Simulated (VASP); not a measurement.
Write the native input for VASP 6.6.1 that does the following.

- Task: single point
- Functional: r2SCAN
- Potentials or basis: VASP PAW PBE potentials, release 64 (Te, Mo_sv)
- Cutoff: 520 eV
- k mesh: 12 × 12 × 2
- Occupations: gaussian, width 0.02 eV
- Spin: no spin polarisation
- Dipole correction: no
- Further INCAR settings: ALGO = Normal; EDIFF = 1e-06; NBANDS = 20

The system is Te2Mo, a slab with vacuum.

```
CELL_PARAMETERS angstrom
3.61468 0.00000 0.00000
-1.80734 3.13040 0.00000
0.00000 0.00000 17.36609
ATOMIC_POSITIONS crystal
Te 0.33333 0.66667 0.89791
Te 0.33333 0.66667 0.10209
Mo 0.00000 0.00000 0.00000
```

This cell differs from its parent crystal: biaxial strain in the a-b plane: +1.5 %.

The input as run:

POSCAR

```
Te2Mo
1.0
    3.6146750190      0.0000000000      0.0000000000
   -1.8073375095      3.1304003929      0.0000000000
    0.0000000000      0.0000000000     17.3660859914
Te Mo
2 1
Direct
    0.3333333333      0.6666666667      0.8979077081
    0.3333333333      0.6666666667      0.1020922919
    0.0000000000      0.0000000000      0.0000000000
```

INCAR.step1

```
PREC     = Accurate       # precision mode
ENCUT    = 520            # plane-wave cutoff, eV
ISMEAR   = 0              # smearing method
SIGMA    = 0.02           # smearing width, eV
LREAL    = False          # projectors in reciprocal space
LASPH    = True           # aspherical terms in the spheres
NELM     = 60             # most SCF steps
NBANDS   = 20             # bands
GGA      = PE             # functional
ALGO     = Normal         # electronic algorithm
EDIFF    = 1E-4           # SCF threshold, eV
LWAVE    = True           # write WAVECAR
LCHARG   = False          # write CHGCAR
```

INCAR.step2

```
PREC     = Accurate       # precision mode
ENCUT    = 520            # plane-wave cutoff, eV
EDIFF    = 1E-6           # SCF threshold, eV
ISMEAR   = 0              # smearing method
SIGMA    = 0.02           # smearing width, eV
LREAL    = False          # projectors in reciprocal space
LASPH    = True           # aspherical terms in the spheres
NELM     = 60             # most SCF steps
ALGO     = Normal         # electronic algorithm
ISIF     = 2              # what is computed and relaxed
LWAVE    = False          # write WAVECAR
LCHARG   = False          # write CHGCAR
METAGGA  = R2SCAN         # meta-GGA
LMIXTAU  = True         
NBANDS   = 20             # bands
ISTART   = 1
```

KPOINTS

```
regular mesh
0
Gamma
  12 12 2
```

Potentials or basis: VASP PAW PBE potentials, release 64 (Te, Mo_sv).

Command:

```sh
$ cat potpaw_PBE.64/Te/POTCAR potpaw_PBE.64/Mo_sv/POTCAR > POTCAR
$ cp INCAR.step1 INCAR
$ mpirun -np 1 vasp_std > vasp.out
$ cp INCAR.step2 INCAR
$ mpirun -np 1 vasp_std > vasp.out
```

It gave:

- Largest force: 0.008 eV/Å
- Band gap on the k mesh: 1.01 eV

Caveat: the cell differs from its parent crystal (biaxial strain in the a-b plane: +1.5 %); there is no dipole correction, which matters where the two faces differ; the PAW data sets were made with another functional, which shifts forces and pressure a little; spin-orbit coupling is left out, which moves the levels of the heavy elements.

It took 12 min on 1 thread of Intel(R) Xeon(R) Platinum 8259CL CPU @ 2.50GHz (Skylake/Cascade Lake), on a shared host, peak memory 0.45 GiB.
